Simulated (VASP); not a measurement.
Here is a VASP 6.6.1 calculation.

INCAR

```
ALGO     = Normal         # electronic algorithm
EDIFF    = 1E-6           # SCF threshold, eV
ENCUT    = 840            # plane-wave cutoff, eV
GGA      = PE             # functional
GGA_COMPAT= F            
ISIF     = 2              # what is computed and relaxed
ISMEAR   = 0              # smearing method
LASPH    = T              # aspherical terms in the spheres
LCHARG   = F              # write CHGCAR
LREAL    = F              # projectors in reciprocal space
LWAVE    = F              # write WAVECAR
NBANDS   = 15             # bands
NELM     = 120            # most SCF steps
PREC     = Accurate       # precision mode
SIGMA    = 0.02           # smearing width, eV
```

File KPOINTS:

```
k-points
0
Gamma
  10 10 10
```

File POSCAR:

```
MgO
1.0
    0.0000000000      2.0835794501      2.0835794501
    2.0835794501      0.0000000000      2.0835794501
    2.0835794501      2.0835794501      0.0000000000
Mg O
1 1
Direct
    0.0000000000      0.0000000000      0.0000000000
    0.5000000000      0.5000000000      0.5000000000
```

Potentials or basis: VASP PAW PBE potentials, release 64 (Mg_sv, O).

Run with:

```sh
$ cat potpaw_PBE.64/Mg_sv/POTCAR potpaw_PBE.64/O/POTCAR > POTCAR
$ mpirun -np 1 vasp_std > vasp.out
```

Q: Predict the band gap on the k mesh.

A: 5.06 eV.

Q: What does it give for the pressure?

A: 10.6 GPa.

Caveat: the cell stands under pressure. PBE gaps usually lie below the measured ones, often by a third to a half.

The PBE single point behind this (2 atoms in its input) took 42 s on one MPI rank of Intel Xeon Platinum 8259CL (Skylake/Cascade Lake). The host was shared, so the time is rough.
